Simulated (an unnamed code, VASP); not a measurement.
Bi3H: VASP beside the unnamed code

```xyz
8
Lattice="7.6058 0.0000 0.0000 -3.8029 6.5868 0.0000 0.0000 0.0000 4.2557" Properties=species:S:1:pos:R:3 pbc="T T T"
Bi    3.8029    4.0863    1.0639
Bi   -1.6374    5.3366    3.1918
Bi    2.1655    1.2502    1.0639
Bi    0.0000    2.5005    3.1918
Bi    5.4403    1.2502    1.0639
Bi    1.6374    5.3366    3.1918
H     0.0000    4.3912    1.0639
H     3.8029    2.1956    3.1918
```

Alike in both runs: functional PBE; k mesh 6 × 6 × 8; occupations gaussian, width 0.1 eV; no spin polarisation.

The unnamed code relaxed the structure, and its values are those at the end. VASP's run is a single point on that final structure, the one shown.

```csv
,VASP,unnamed code
version,VASP 6.6.1,unnamed code
potentials or method,"VASP PAW PBE potentials, release 64 (Bi_d, H)","scalar-relativistic, plane waves, PAW"
plane-wave cutoff (eV),520,420
valence electrons in the cell,92,92
```

The unnamed code gave:

```
gap on the k mesh at the Fermi level (eV) : none
pressure (GPa)                            : 0.0
```

**Question.** Estimate VASP's values.

**Answer.** gap on the k mesh at the Fermi level (eV): none; pressure (GPa): -0.1.

A gap of «none» marks a metal or a gap that the smearing closes.

Neither program's run includes spin-orbit coupling.

Run times:

|  | VASP | unnamed code |
| --- | --- | --- |
| wall time | not given | 58 s |
| run on | 1 core | 1 thread |
| processor | virtual AMD Turin | Intel Xeon 6975P-C (Granite Rapids) |
| launch command | `mpirun -np 1 vasp_std > vasp.out` | `dft run input.yaml --threads 1 --pin off --max-ram 2560MiB --backend cpu --events-out ev --progress --plain --runs-dir out` |

Each run was timed once on a shared host, so it is rough. The unnamed code's time covers its whole relaxation, of 5 steps. The unnamed code was a development build. These times show the scale of the cost.
